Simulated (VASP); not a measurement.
# Zr3H in VASP: further runs

Runs on Zr3H. Level: LDA. Tasks: single point.

Program: VASP 6.6.1. These are calculated values, not measurements. Logs are shortened: lines on timing, memory, paths and dates and some standing lists are left out, and cuts for length are marked.

## Step 1: The cell of the first run

The cell holds a slab with vacuum, 4 atoms: a = 3.123 Å, b = 3.123 Å, c = 21.174 Å, α = 90.00°, β = 90.00°, γ = 90.00°.

## Step 2: Single point, LDA

The input, INCAR:

```
SYSTEM = Zr3H
PREC = Accurate
ENCUT = 400
EDIFF = 1E-6
ISMEAR = 0
SIGMA = 0.1
LREAL = .False.
LASPH = .True.
NELM = 120
ALGO = Normal
ISIF = 2
LWAVE = .False.
LCHARG = .True.
LDIPOL = .True.
IDIPOL = 3
DIPOL = 0.5 0.5 0.357
LELF = .True.
LVHAR = .True.
LVACPOTAV = .True.
NBANDS = 26
GGA_COMPAT = .False.
NELMDL = -8
```

The input, KPOINTS:

```
regular mesh
0
Gamma
  9 9 1
  0 0 0
```

The input, POSCAR:

```
Zr3H
1.0
    3.1232946755      0.0000000000      0.0000000000
    0.0000000000      3.1232946755      0.0000000000
    0.0000000000      0.0000000000     21.1739130820
Zr H
3 1
Direct
    0.5000000000      0.5000000000      0.1889117040
    0.0000000000      0.0000000000      0.2874811557
    0.5000000000      0.5000000000      0.3860369621
    0.6250000000      0.6250000000      0.5659753601
```

Potentials or basis: VASP PAW LDA potentials, release 64 (Zr_sv, H).

On the command line:

```console
$ cat potpaw_LDA.64/Zr_sv/POTCAR potpaw_LDA.64/H/POTCAR > POTCAR
$ mpirun -np 1 vasp_std > vasp.out
```

OUTCAR:

```text
SYSTEM = Zr3H
   PREC = Accurate
   ENCUT = 400
   EDIFF = 1E-6
   ISMEAR = 0
   LREAL = .False.
   LASPH = .True.
   NELM = 120
   ISIF = 2
   NELMDL = -8

 ion  position               nearest neighbor table
   1  0.500  0.500  0.189-   2 3.04   2 3.04   2 3.04   2 3.04
   2  0.000  0.000  0.287-   3 3.04   3 3.04   3 3.04   3 3.04   1 3.04   1 3.04   1 3.04   1 3.04

   3  0.500  0.500  0.386-   2 3.04   2 3.04   2 3.04   2 3.04
   4  0.625  0.625  0.566-

  LATTYP: Found a simple tetragonal cell.
 ALAT       =     3.1232946755
 C/A-ratio  =     6.7793517045

  Lattice vectors:

 A1 = (   3.1232946755,   0.0000000000,   0.0000000000)
 A2 = (   0.0000000000,   3.1232946755,   0.0000000000)
 A3 = (   0.0000000000,   0.0000000000,  21.1739130820)

Analysis of symmetry for initial positions (statically):
=====================================================================
 Subroutine PRICEL returns:
 Original cell was already a primitive cell.

 Routine SETGRP: Setting up the symmetry group for a
 simple tetragonal supercell.

 Subroutine GETGRP returns: Found  2 space group operations
 (whereof  2 operations were pure point group operations)
 out of a pool of 16 trial point group operations.

The static configuration has the point symmetry C_1h.

Analysis of symmetry for dynamics (positions and initial velocities):
=====================================================================
 Subroutine PRICEL returns:
 Original cell was already a primitive cell.

 Routine SETGRP: Setting up the symmetry group for a
 simple tetragonal supercell.

 Subroutine GETGRP returns: Found  2 space group operations
 (whereof  2 operations were pure point group operations)
 out of a pool of 16 trial point group operations.

The dynamic configuration has the point symmetry C_1h.

 Subroutine INISYM returns: Found  2 space group operations
 (whereof  2 operations are pure point group operations),
 and found     1 'primitive' translations

----------------------------------------------------------------------------------------

                                     Primitive cell

  volume of cell :     206.5509

  direct lattice vectors                    reciprocal lattice vectors
     3.123294675  0.000000000  0.000000000     0.320174721  0.000000000  0.000000000
     0.000000000  3.123294675  0.000000000     0.000000000  0.320174721  0.000000000
     0.000000000  0.000000000 21.173913082     0.000000000  0.000000000  0.047227926

  length of vectors
     3.123294675  3.123294675 21.173913082     0.320174721  0.320174721  0.047227926

  position of ions in fractional coordinates (direct lattice)
     0.500000000  0.500000000  0.188911704
     0.000000000  0.000000000  0.287481156
     0.500000000  0.500000000  0.386036962
     0.625000000  0.625000000  0.565975360

  ion indices of the primitive-cell ions
   primitive index   ion index
                 1           1
                 2           2
                 3           3
                 4           4

----------------------------------------------------------------------------------------

 KPOINTS: regular mesh

Automatic generation of k-mesh.
 Grid dimensions read from file:
 generate k-points for:    9    9    1

 Generating k-lattice:

  Cartesian coordinates                     Fractional coordinates (reciprocal lattice)
     0.035574969  0.000000000  0.000000000     0.111111111  0.000000000  0.000000000
     0.000000000  0.035574969  0.000000000     0.000000000  0.111111111  0.000000000
     0.000000000  0.000000000  0.047227926     0.000000000  0.000000000  1.000000000

  Length of vectors
     0.035574969  0.035574969  0.047227926

  Shift w.r.t. Gamma in fractional coordinates (k-lattice)
     0.000000000  0.000000000  0.000000000

 Subroutine IBZKPT returns following result:
 ===========================================

 Found     25 irreducible k-points:

 Following reciprocal coordinates:
            Coordinates               Weight
  0.000000  0.000000  0.000000      1.000000
  0.111111  0.000000  0.000000      4.000000
  0.222222  0.000000  0.000000      4.000000
  0.333333  0.000000  0.000000      4.000000
  0.444444  0.000000  0.000000      4.000000
  0.111111  0.111111  0.000000      2.000000
[... 16 lines left out ...]
 -0.333333  0.444444  0.000000      4.000000
  0.444444  0.444444  0.000000      2.000000
   k-points           NKPTS =     25   k-points in BZ     NKDIM =     25   number of bands    NBANDS=     26
   number of dos      NEDOS =    301   number of ions     NIONS =      4
   total plane-waves  NPLWV =  56000
   dimension x,y,z NGX =    20 NGY =   20 NGZ =  140
   dimension x,y,z NGXF=    40 NGYF=   40 NGZF=  280
   ions per type =               3   1
   NGX,Y,Z   is equivalent  to a cutoff of  10.65, 10.65, 10.99 a.u.
   NGXF,Y,Z  is equivalent  to a cutoff of  21.29, 21.29, 21.98 a.u.
 SYSTEM =  Zr3H
   PREC   = accura    normal or accurate (medium, high low for compatibility)
   ISTART =      0    job   : 0-new  1-cont  2-samecut
   ICHARG =      2    charge: 1-file 2-atom 10-const
   ISPIN  =      1    spin polarized calculation?
   LNONCOLLINEAR =      F non collinear calculations
   LSORBIT =      F    spin-orbit coupling
   LASPH  =      T    aspherical Exc in radial PAW
   ENCUT  =  400.0 eV  29.40 Ry    5.42 a.u.   5.09  5.09 34.53*2*pi/ulx,y,z
   NELM   =    120;   NELMIN=  2; NELMDL= -8     # of ELM steps
   EDIFF  = 0.1E-05   stopping-criterion for ELM
   LREAL  =      F    real-space projection
   EDIFFG = 0.1E-04   stopping-criterion for IOM
   NSW    =      0    number of steps for IOM
   IBRION =     -1    ionic relax: 0-MD 1-quasi-New 2-CG
   NFREE  =      0    steps in history (QN), initial steepest desc. (CG)
   ISIF   =      2    stress and relaxation
   ISYM   =      2    0-nonsym 1-usesym 2-fastsym
   POTIM  = 0.5000    time-step for ionic-motion
   TEBEG  =    0.0;   TEEND  =   0.0 temperature during run
   PSTRESS=    0.0 pullay stress
   NELECT =      37.0000    total number of electrons
   NUPDOWN=      -1.0000    fix difference up-down
   EMIN   =  10.00;   EMAX   =-10.00  energy-range for DOS
   EFERMI =   0.00;   METHOD = LEGACY
   ISMEAR =     0;   SIGMA  =   0.10  broadening in eV -4-tet -1-fermi 0-gaus
   EFERMI_NEDOS =   21; number of points for ismear=-14 and -15
   IALGO  =     38    algorithm
   IMIX   =      4    mixing-type and parameters
     AMIX     =   0.40;   BMIX     =  1.00
     AMIX_MAG =   1.60;   BMIX_MAG =  1.00
  volume/ion in A,a.u.               =      51.64       348.47
  Fermi-wavevector in a.u.,A,eV,Ry     =   0.922854  1.743941 11.587534  0.851660
  Thomas-Fermi vector in A             =   2.048427
   LORBIT       =      0    0 simple, 1 ext, 2 COOP (PROOUT), +10 PAW based schemes
   GGA     = CA    functional components
   LHFCALC =     F    Hartree Fock is set to
   AEXX    =    0.0000 exact exchange contribution
   IVDW    =     0    specifies the selected vdW correction
   LEPSILON=     F    determine dielectric tensor
   LRPA    =     F    only Hartree local field effects (RPA)
 non-spin polarized calculation
 Gauss-broadening in eV      SIGMA  =   0.10
  energy-cutoff  :      400.00
  volume of cell :      206.55
 maximum number of plane-waves:      3781
   NGX = 11   NGY = 11   NGZ = 69

 dipolmoment           0.000000      0.000000     -0.125848 electrons x Angstroem

 number of electron      36.9999998 magnetization

 dipolmoment           0.000000      0.000000      0.133441 electrons x Angstroem

 Free energy of the ion-electron system (eV)
  ---------------------------------------------------
  ext. energy  EPLUGINS =         0.00000000
  ---------------------------------------------------
  free energy    TOTEN  =       -26.69073641 eV

  energy without entropy =      -26.65777937  energy(sigma->0) =      -26.67425789

 E-fermi :  -0.3968     XC(G=0):  -5.2408

 val. band max:       -0.4041344807   @ k =   0.2222   0.2222   0.0000
 cond. band min:      -0.3928753378   @ k =   0.4444   0.1111   0.0000
 fundamental gap:      0.0112591429
 Fermi energy:        -0.3968375529

 k-point     1 :       0.0000    0.0000    0.0000
  band No.  band energies     occupation
      1     -49.0924      2.00000
      2     -48.9262      2.00000
      3     -48.3645      2.00000
      4     -27.5376      2.00000
      5     -27.2679      2.00000
      6     -26.9339      2.00000
[... 18 lines left out ...]
     25       2.3032      0.00000
     26       2.6577      0.00000

 k-point     2 :       0.1111    0.0000    0.0000
  band No.  band energies     occupation
      1     -49.0834      2.00000
      2     -48.9172      2.00000
      3     -48.3594      2.00000
      4     -27.5188      2.00000
      5     -27.2867      2.00000
      6     -27.0086      2.00000
[... 18 lines left out ...]
     25       2.0184      0.00000
     26       2.1695      0.00000

 k-point     3 :       0.2222    0.0000    0.0000
  band No.  band energies     occupation
      1     -49.0608      2.00000
      2     -48.8942      2.00000
      3     -48.3467      2.00000
      4     -27.4868      2.00000
      5     -27.3612      2.00000
      6     -27.1713      2.00000
[... 18 lines left out ...]
     25       1.4379      0.00000
     26       2.0668      0.00000

 k-point     4 :       0.3333    0.0000    0.0000
  band No.  band energies     occupation
      1     -49.0349      2.00000
      2     -48.8676      2.00000
      3     -48.3324      2.00000
      4     -27.5363      2.00000
      5     -27.4979      2.00000
      6     -27.2906      2.00000
[... 18 lines left out ...]
     25       1.8157      0.00000
     26       2.0876      0.00000
[... 496 lines left out ...]
      1     -48.9701      2.00000
      2     -48.8018      2.00000
      3     -48.2739      2.00000
      4     -27.5455      2.00000
      5     -27.4693      2.00000
      6     -27.3989      2.00000
[... 18 lines left out ...]
     25       2.5161      0.00000
     26       3.1224      0.00000

 k-point    23 :      -0.3333    0.4444    0.0000
  band No.  band energies     occupation
      1     -48.9701      2.00000
      2     -48.8018      2.00000
      3     -48.2739      2.00000
      4     -27.5455      2.00000
      5     -27.4693      2.00000
      6     -27.3989      2.00000
[... 18 lines left out ...]
     25       2.5156      0.00000
     26       3.1235      0.00000

 k-point    24 :       0.4444    0.4444    0.0000
  band No.  band energies     occupation
      1     -48.9559      2.00000
      2     -48.7875      2.00000
      3     -48.2593      2.00000
      4     -27.5577      2.00000
      5     -27.5575      2.00000
      6     -27.3635      2.00000
[... 18 lines left out ...]
     25       3.4402      0.00000
     26       3.6860      0.00000

 [... further k-points ...]

------------------------ aborting loop because EDIFF is reached ----------------------------------------

  FORCE on cell =-STRESS in cart. coord.  units (eV):
  Direction    XX          YY          ZZ          XY          YZ          ZX
  --------------------------------------------------------------------------------------
  -------------------------------------------------------------------------------------
  Total       -2.3264132     -2.3264132     -1.8073938     -0.0004284      0.0104767      0.0104767
  in kB      -18.0455609    -18.0455609    -14.0196228     -0.0033227      0.0812657      0.0812657
  external PRESSURE =     -16.7035816 kB  Pullay stress =       0.0000000 kB

 VOLUME and BASIS-vectors are now :
 -----------------------------------------------------------------------------
  energy-cutoff  :      400.00
  volume of cell :      206.55
      direct lattice vectors                 reciprocal lattice vectors
     3.123294675  0.000000000  0.000000000     0.320174721  0.000000000  0.000000000
     0.000000000  3.123294675  0.000000000     0.000000000  0.320174721  0.000000000
     0.000000000  0.000000000 21.173913082     0.000000000  0.000000000  0.047227926

 POSITION                                       TOTAL-FORCE (eV/Angst)
 -----------------------------------------------------------------------------------
      1.56165      1.56165      4.00000         0.001460      0.001460     -0.014362
      0.00000      0.00000      6.08710        -0.002956     -0.002956     -0.066495
      1.56165      1.56165      8.17391        -0.001258     -0.001258      0.567926
      1.95206      1.95206     11.98391         0.002754      0.002754     -0.487069
 -----------------------------------------------------------------------------------
    total drift:                               -0.000009     -0.000009      0.000100

  FREE ENERGIE OF THE ION-ELECTRON SYSTEM (eV)
  ---------------------------------------------------
  free  energy   TOTEN  =       -26.6907364096 eV

  energy  without entropy=      -26.6577793672  energy(sigma->0) =      -26.67425789

 vacuum level on the upper side and lower side of the slab         6.144         3.669
```

Wall time 2.7 min (1 thread of Intel Xeon 8481C, shared host); peak memory 0.23 GiB.

What came out:

* Free energy: -26.6907 eV
* Largest force: 0.568 eV/Å
* Band gap on the k mesh: zero (an odd number of electrons rules out a gap without spin polarisation)

Forces in eV/Å, atoms in the order of the input:
```
Zr   0.001  0.001 -0.014
Zr  -0.003 -0.003 -0.066
Zr  -0.001 -0.001  0.568
H    0.003  0.003 -0.487
```

## Step 3: Single point, LDA

The input, INCAR:

```
ALGO = Normal
DIPOL = 0.5 0.5 0.343
EDIFF = 1E-6
ENCUT = 400
GGA_COMPAT = False
IDIPOL = 3
ISIF = 2
ISMEAR = 0
LASPH = True
LCHARG = True
LDIPOL = True
LELF = True
LREAL = False
LVACPOTAV = True
LVHAR = True
LWAVE = False
NBANDS = 26
NELM = 120
NELMDL = -8
PREC = Accurate
SIGMA = 0.1
```

The input, KPOINTS:

```
k-points
0
Gamma
  9 9 1
```

Edit POSCAR of step 2 so:

```diff
@@ -11,2 +11,2 @@
     0.5000000000      0.5000000000      0.3860369621
-    0.6250000000      0.6250000000      0.5659753601
+    0.6250000000      0.6250000000      0.5093018489
```

Potentials or basis: VASP PAW LDA potentials, release 64 (Zr_sv, H).

On the command line:

```console
$ cat potpaw_LDA.64/Zr_sv/POTCAR potpaw_LDA.64/H/POTCAR > POTCAR
$ mpirun -np 1 vasp_std > vasp.out
```

OUTCAR:

```text
EDIFF = 1E-6
   ENCUT = 400
   ISIF = 2
   ISMEAR = 0
   LASPH = True
   LREAL = False
   NELM = 120
   NELMDL = -8
   PREC = Accurate

 ion  position               nearest neighbor table
   1  0.500  0.500  0.189-   2 3.04   2 3.04   2 3.04   2 3.04
   2  0.000  0.000  0.287-   3 3.04   3 3.04   3 3.04   3 3.04   1 3.04   1 3.04   1 3.04   1 3.04

   3  0.500  0.500  0.386-   2 3.04   2 3.04   2 3.04   2 3.04
   4  0.625  0.625  0.509-

  LATTYP: Found a simple tetragonal cell.
 ALAT       =     3.1232946755
 C/A-ratio  =     6.7793517045

  Lattice vectors:

 A1 = (   3.1232946755,   0.0000000000,   0.0000000000)
 A2 = (   0.0000000000,   3.1232946755,   0.0000000000)
 A3 = (   0.0000000000,   0.0000000000,  21.1739130820)

Analysis of symmetry for initial positions (statically):
=====================================================================
 Subroutine PRICEL returns:
 Original cell was already a primitive cell.

 Routine SETGRP: Setting up the symmetry group for a
 simple tetragonal supercell.

 Subroutine GETGRP returns: Found  2 space group operations
[... 175 lines left out ...]
 cond. band min:      -0.4896286328   @ k =  -0.3333   0.3333   0.0000
 fundamental gap:      0.0294527502
 Fermi energy:        -0.5187758929

 k-point     1 :       0.0000    0.0000    0.0000
  band No.  band energies     occupation
      1     -49.1475      2.00000
      2     -49.0533      2.00000
      3     -48.4723      2.00000
      4     -27.5793      2.00000
      5     -27.3385      2.00000
      6     -27.0185      2.00000
[... 685 lines left out ...]
     25       3.5797      0.00000
     26       3.8952      0.00000

 [... further k-points ...]

------------------------ aborting loop because EDIFF is reached ----------------------------------------

  FORCE on cell =-STRESS in cart. coord.  units (eV):
  Direction    XX          YY          ZZ          XY          YZ          ZX
  --------------------------------------------------------------------------------------
  -------------------------------------------------------------------------------------
  Total       -1.7223703     -1.7223703     -3.2447957     -0.0031922      0.0054793      0.0054793
  in kB      -13.3601111    -13.3601111    -25.1692859     -0.0247616      0.0425017      0.0425016
  external PRESSURE =     -17.2965027 kB  Pullay stress =       0.0000000 kB

 VOLUME and BASIS-vectors are now :
 -----------------------------------------------------------------------------
  energy-cutoff  :      400.00
  volume of cell :      206.55
      direct lattice vectors                 reciprocal lattice vectors
     3.123294675  0.000000000  0.000000000     0.320174721  0.000000000  0.000000000
     0.000000000  3.123294675  0.000000000     0.000000000  0.320174721  0.000000000
     0.000000000  0.000000000 21.173913082     0.000000000  0.000000000  0.047227926

 POSITION                                       TOTAL-FORCE (eV/Angst)
 -----------------------------------------------------------------------------------
      1.56165      1.56165      4.00000         0.010129      0.010129     -0.073590
      0.00000      0.00000      6.08710         0.007957      0.007957     -0.251848
      1.56165      1.56165      8.17391        -0.042812     -0.042812      1.831037
      1.95206      1.95206     10.78391         0.024725      0.024725     -1.505599
 -----------------------------------------------------------------------------------
    total drift:                               -0.000022     -0.000022     -0.000115

  FREE ENERGIE OF THE ION-ELECTRON SYSTEM (eV)
  ---------------------------------------------------
  free  energy   TOTEN  =       -27.8449994891 eV

  energy  without entropy=      -27.8074930148  energy(sigma->0) =      -27.82624625

 vacuum level on the upper side and lower side of the slab         6.092         3.497
```

stdout:

```text
POSCAR found type information on POSCAR ZrH
 POSCAR found :  2 types and       4 ions
 scaLAPACK will be used
 LDA part: xc-table for (Slater(with rela. corr.)+CA(PZ))
 , standard interpolation
 POSCAR, INCAR and KPOINTS ok, starting setup
 FFT: planning ... GRIDC
 FFT: planning ... GRID_SOFT
 FFT: planning ... GRID
 WAVECAR not read
 entering main loop
 -----------------------------------------------------------------------------
|                                                                             |
|           W    W    AA    RRRRR   N    N  II  N    N   GGGG   !!!           |
|           W    W   A  A   R    R  NN   N  II  NN   N  G    G  !!!           |
|           W    W  A    A  R    R  N N  N  II  N N  N  G       !!!           |
|           W WW W  AAAAAA  RRRRR   N  N N  II  N  N N  G  GGG   !            |
|           WW  WW  A    A  R   R   N   NN  II  N   NN  G    G                |
|           W    W  A    A  R    R  N    N  II  N    N   GGGG   !!!           |
|                                                                             |
|     Did not find any points to average over, which means that no vacuum     |
|     field-free region was found. Please increase the size of  your cell     |
|     in the dimension of the dipole correction to obtain accurate            |
|     workfunction values.                                                    |
|                                                                             |
 -----------------------------------------------------------------------------
```

Wall time 2.8 min (1 thread of Intel Xeon (Emerald Rapids), shared host); peak memory 0.23 GiB.

What came out:

```
Free energy            : -27.8450 eV
Largest force          : 1.832 eV/Å
Band gap on the k mesh : zero (an odd number of electrons rules out a gap without spin polarisation)
```

Forces on the atoms (eV/Å):
```
Zr   0.010  0.010 -0.074
Zr   0.008  0.008 -0.252
Zr  -0.043 -0.043  1.831
H    0.025  0.025 -1.506
```

Levels at points of the mesh, in eV from the Fermi level:
```
           k point  band 15  band 16  band 17  band 18  band 19  band 20  band 21  band 22  band 23  band 24
(0.00, 0.00, 0.00)    -3.07    -2.33    -1.83    -1.16     0.05     0.56     1.33     1.33     2.48     2.77
```

(Continued in part 2 of 2.)

The gap in the log of VASP goes by the Fermi energy; the results here count the filled bands.